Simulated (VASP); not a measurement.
# CaLu2Pd3C3 (P-6m2) in VASP: single point with PBE

Aim: the single point of CaLu2Pd3C3 with PBE.

Everything below comes from runs of VASP 6.6.1. Logs are shortened: lines on timing, memory, paths and dates and some standing lists are left out, and cuts for length are marked.

## 1. The cell of the first run

The structure is hexagonal, space group P-6m2 (No. 187). The conventional cell has a = 6.030 Å, b = 6.030 Å, c = 5.656 Å, α = 90.00°, β = 90.00°, γ = 120.00°. Ca (site symmetry -6m2) has 8 C at 2.83 to 3.54 Å and 6 Pd at 3.42 Å and 3 Lu at 3.48 Å within 3.7 Å. Lu (site symmetry -6m2) has 6 Pd at 3.23 Å and 3 Ca at 3.48 Å and 6 C at 3.54 Å within 4.2 Å. Within 2.9 Å of Lu (site symmetry -6m2) lie 2 C at 2.20 Å. Within 2.5 Å of Pd (site symmetry mm2) lie 1 C at 1.92 Å. Within 2.5 Å of C (site symmetry -6m2) lie 3 Pd at 1.92 Å. C (site symmetry 3m) has 1 C at 1.25 Å within 1.7 Å.

The cell was generated, and may not be a known phase.

## 2. Single point, PBE, collinear spin

Contents of INCAR:

```
ALGO     = Normal         # electronic algorithm
EDIFF    = 1E-7           # SCF threshold, eV
ENCUT    = 520            # plane-wave cutoff, eV
GGA      = PE             # functional
ISIF     = 2              # what is computed and relaxed
ISMEAR   = 0              # smearing method
ISPIN    = 2              # spin polarisation
LASPH    = T              # aspherical terms in the spheres
LCHARG   = F              # write CHGCAR
LMAXMIX  = 4              # l up to which the mixer works
LORBIT   = 11             # projections on sites
LREAL    = F              # projectors in reciprocal space
LWAVE    = F              # write WAVECAR
MAGMOM   = 0 0 0 1 1 1 0 0 0 # initial moments
NBANDS   = 65             # bands
NELM     = 150            # most SCF steps
PREC     = Accurate       # precision mode
SIGMA    = 0.1            # smearing width, eV
```

Contents of KPOINTS:

```
k-points
0
Gamma
  3 3 4
```

Contents of POSCAR:

```
CaLu2Pd3C3
1.0
    6.0295812613      0.0000000000      0.0000000000
   -3.0147906307      5.2217705465      0.0000000000
    0.0000000000      0.0000000000      5.6559587045
Ca Lu Pd C
1 2 3 3
Direct
    0.0000000000      0.0000000000      0.0000000000
    0.6666666667      0.3333333333      0.0000000000
    0.3333333333      0.6666666667      0.5000000000
    0.8158939342      0.1841060658      0.5000000000
    0.8158939342      0.6317878684      0.5000000000
    0.3682121316      0.1841060658      0.5000000000
    0.0000000000      0.0000000000      0.5000000000
    0.3333333333      0.6666666667      0.1103428284
    0.3333333333      0.6666666667      0.8896571716
```

Potentials or basis: VASP PAW PBE potentials, release 64 (Ca_sv, Lu, Pd, C).

Started as:

```bash
$ cat potpaw_PBE.64/Ca_sv/POTCAR potpaw_PBE.64/Lu/POTCAR potpaw_PBE.64/Pd/POTCAR potpaw_PBE.64/C/POTCAR > POTCAR
$ mpirun -np 1 vasp_std > vasp.out
```

OUTCAR:

```text
EDIFF = 1E-7
   ENCUT = 520
   GGA = PE
   ISIF = 2
   ISMEAR = 0
   ISPIN = 2
   LASPH = T
   LORBIT = 11
   LREAL = F
   NELM = 150
   PREC = Accurate

 ion  position               nearest neighbor table
   1  0.000  0.000  0.000-   2 3.48   2 3.48   2 3.48
   2  0.667  0.333  0.000-   4 3.23   4 3.23   6 3.23   6 3.23   5 3.23   5 3.23   1 3.48   1 3.48
                             1 3.48
   3  0.333  0.667  0.500-   8 2.20   9 2.20   5 3.02   6 3.02   4 3.02   4 3.02   5 3.02   6 3.02

   4  0.816  0.184  0.500-   7 1.92   6 2.70   5 2.70   3 3.02   3 3.02   2 3.23   2 3.23   6 3.33
                             5 3.33
   5  0.816  0.632  0.500-   7 1.92   6 2.70   4 2.70   3 3.02   3 3.02   2 3.23   2 3.23   6 3.33
                             4 3.33
   6  0.368  0.184  0.500-   7 1.92   4 2.70   5 2.70   3 3.02   3 3.02   2 3.23   2 3.23   4 3.33
                             5 3.33
   7  0.000  0.000  0.500-   6 1.92   4 1.92   5 1.92
   8  0.333  0.667  0.110-   9 1.25   3 2.20
   9  0.333  0.667  0.890-   8 1.25   3 2.20

  LATTYP: Found a hexagonal cell.
 ALAT       =     6.0295812613
 C/A-ratio  =     0.9380350740

  Lattice vectors:

 A1 = (   6.0295812613,   0.0000000000,   0.0000000000)
 A2 = (  -3.0147906307,   5.2217705465,   0.0000000000)
 A3 = (   0.0000000000,   0.0000000000,   5.6559587045)

Analysis of symmetry for initial positions (statically):
=====================================================================
 Subroutine PRICEL returns:
 Original cell was already a primitive cell.

 Routine SETGRP: Setting up the symmetry group for a
 hexagonal supercell.

 Subroutine GETGRP returns: Found 12 space group operations
 (whereof 12 operations were pure point group operations)
 out of a pool of 24 trial point group operations.

The static configuration has the point symmetry D_3h.

Analysis of symmetry for dynamics (positions and initial velocities):
=====================================================================
 Subroutine PRICEL returns:
 Original cell was already a primitive cell.

 Routine SETGRP: Setting up the symmetry group for a
 hexagonal supercell.

 Subroutine GETGRP returns: Found 12 space group operations
 (whereof 12 operations were pure point group operations)
 out of a pool of 24 trial point group operations.

The dynamic configuration has the point symmetry D_3h.

Analysis of structural, dynamic, and magnetic symmetry:
=====================================================================
[... 162 lines left out ...]
 cond. band min:       4.1823584167   @ k =   0.3333   0.0000   0.5000
 fundamental gap:      0.1062008274
 Fermi energy:         4.1578627287

 spin component 1

 k-point     1 :       0.0000    0.0000    0.0000
  band No.  band energies     occupation
      1     -53.5522      1.00000
      2     -51.5140      1.00000
      3     -37.6325      1.00000
      4     -24.2571      1.00000
      5     -24.2571      1.00000
      6     -23.9095      1.00000
[... 583 lines left out ...]
     62       7.7131      0.00000
     63       7.9705      0.00000
 Fermi energy:         4.1578627287

 spin component 2

 k-point     1 :       0.0000    0.0000    0.0000
  band No.  band energies     occupation
      1     -53.5522      1.00000
      2     -51.5140      1.00000
      3     -37.6326      1.00000
      4     -24.2572      1.00000
      5     -24.2572      1.00000
      6     -23.9096      1.00000
[... 583 lines left out ...]
     62       7.7130      0.00000
     63       7.9705      0.00000
 [bands above 63 left out]

------------------------ aborting loop because EDIFF is reached ----------------------------------------

  FORCE on cell =-STRESS in cart. coord.  units (eV):
  Direction    XX          YY          ZZ          XY          YZ          ZX
  --------------------------------------------------------------------------------------
  -------------------------------------------------------------------------------------
  Total        0.7262740      0.7262740     -0.2629003     -0.0000000      0.0000000      0.0000000
  in kB        6.5343126      6.5343126     -2.3653231     -0.0000000      0.0000000      0.0000000
  external PRESSURE =       3.5677674 kB  Pullay stress =       0.0000000 kB

 VOLUME and BASIS-vectors are now :
 -----------------------------------------------------------------------------
  energy-cutoff  :      520.00
  volume of cell :      178.08
      direct lattice vectors                 reciprocal lattice vectors
     6.029581261  0.000000000  0.000000000     0.165848996  0.095752963  0.000000000
    -3.014790631  5.221770547  0.000000000     0.000000000  0.191505925  0.000000000
     0.000000000  0.000000000  5.655958704     0.000000000  0.000000000  0.176804686

 POSITION                                       TOTAL-FORCE (eV/Angst)
 -----------------------------------------------------------------------------------
      0.00000      0.00000      0.00000        -0.000000     -0.000000      0.000000
      3.01479      1.74059      0.00000        -0.000000     -0.000000      0.000000
     -0.00000      3.48118      2.82798        -0.000000     -0.000000      0.000000
      4.36446      0.96136      2.82798        -0.053734      0.031023     -0.000000
      3.01479      3.29905      2.82798         0.000000     -0.062046      0.000000
      1.66512      0.96136      2.82798         0.053734      0.031023     -0.000000
      0.00000      0.00000      2.82798        -0.000000     -0.000000      0.000000
     -0.00000      3.48118      0.62409        -0.000000      0.000000     -0.022687
     -0.00000      3.48118      5.03186        -0.000000      0.000000      0.022687
 -----------------------------------------------------------------------------------
    total drift:                               -0.000000      0.000000      0.000000

  FREE ENERGIE OF THE ION-ELECTRON SYSTEM (eV)
  ---------------------------------------------------
  free  energy   TOTEN  =       -53.0025798219 eV

  energy  without entropy=      -52.9858583950  energy(sigma->0) =      -52.99421911

 total charge

# of ion       s       p       d       f       tot
--------------------------------------------------
    1        2.041   5.837   0.199   0.000   8.076
    2        2.346   6.021   0.516  13.977  22.859
    3        2.265   6.133   0.818  14.037  23.253
    4        0.613   0.503   8.517   0.000   9.633
    5        0.613   0.503   8.517   0.000   9.633
    6        0.613   0.503   8.517   0.000   9.633
    7        0.905   1.387   0.000   0.000   2.292
    8        0.958   1.606   0.000   0.000   2.563
    9        0.958   1.606   0.000   0.000   2.563
--------------------------------------------------
tot         11.310  24.099  27.083  28.014  90.506

 magnetization (x)

# of ion       s       p       d       f       tot
--------------------------------------------------
    1       -0.000  -0.000  -0.000   0.000  -0.000
    2       -0.000  -0.000  -0.000   0.000  -0.000
    3        0.000   0.000   0.000  -0.000   0.000
    4        0.000  -0.000  -0.000   0.000   0.000
    5        0.000  -0.000  -0.000   0.000   0.000
    6        0.000  -0.000  -0.000   0.000   0.000
    7        0.000   0.000   0.000   0.000   0.000
    8       -0.000   0.000   0.000   0.000   0.000
    9       -0.000   0.000   0.000   0.000   0.000
--------------------------------------------------
tot         -0.000  -0.000  -0.000  -0.000  -0.000
```

stdout:

```text
POSCAR found type information on POSCAR CaLuPdC
 POSCAR found :  4 types and       9 ions
 scaLAPACK will be used
 LDA part: xc-table for (Slater+PW92), standard interpolation
 POSCAR, INCAR and KPOINTS ok, starting setup
 FFT: planning ... GRIDC
 FFT: planning ... GRID_SOFT
 FFT: planning ... GRID
 WAVECAR not read
 entering main loop
```

Run time: 4.9 min. Hardware: 1 thread of AMD EPYC 7R13 (Zen 3), shared host; peak memory 0.44 GiB.

Results:

```yaml
Free_energy: -53.0026 eV
Pressure: 0.4 GPa
Largest_force: 0.062 eV/Å
Band_gap_on_the_k_mesh: zero (filled and empty bands overlap)
Net_moment: 0.00 μB per cell
Valence_electrons_inside_the_program's_atomic_spheres: Ca 8.08; Lu 22.86, 23.25; Pd 9.63; C 2.29, 2.56 (each value once)
```

Forces in eV/Å, atoms in the order of the input:
```
Ca   0.000  0.000  0.000
Lu   0.000  0.000  0.000
Lu   0.000  0.000  0.000
Pd  -0.054  0.031  0.000
Pd   0.000 -0.062  0.000
Pd   0.054  0.031  0.000
C    0.000  0.000  0.000
C    0.000  0.000 -0.023
C    0.000  0.000  0.023
```

Caveat: the k points lie up to 0.40 Å⁻¹ apart; spin-orbit coupling is left out, which moves the levels of the heavy elements.

The gap in the log of VASP goes by the Fermi energy; the results here count the filled bands.